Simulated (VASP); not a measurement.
# TiN: single point with PBE

The system is TiN.

```
CELL_PARAMETERS angstrom
0.00000 2.12335 2.12335
2.12335 0.00000 2.12335
2.12335 2.12335 0.00000
ATOMIC_POSITIONS crystal
Ti 0.00000 0.00000 0.00000
N 0.50000 0.50000 0.50000
```

```
Program                : VASP 6.6.1
Task                   : single point
Functional             : PBE
Potentials or basis    : VASP PAW PBE potentials, release 64 (Ti_sv, N)
Cutoff                 : 600 eV
k mesh                 : 18 × 18 × 18
Occupations            : gaussian, width 0.1 eV
Spin                   : no spin polarisation
Dipole correction      : no
Further INCAR settings : ALGO = Normal; EDIFF = 1e-06; NBANDS = 16
```

* Pressure: 0.4 GPa
* Band gap on the k mesh: zero (an odd number of electrons rules out a gap without spin polarisation)

Levels at points of the mesh, in eV from the Fermi level:
```tsv
k point	band 7	band 8	band 9	band 10	band 11	band 12
(0.00, 0.00, 0.00)	-2.04	-2.04	-0.61	-0.61	-0.61	0.57
(0.50, 0.00, 0.00)	-5.46	-5.46	1.67	1.67	2.34	5.70
(0.50, 0.50, 0.00)	-3.23	-3.23	-3.05	1.63	2.37	2.37
```

Run time: 41 s on 1 thread of Intel Xeon 8481C, on a shared host, peak memory 0.2 GiB.

Caveat: an odd number of electrons without spin polarisation forces a metal; a magnetic or distorted state may lie lower.
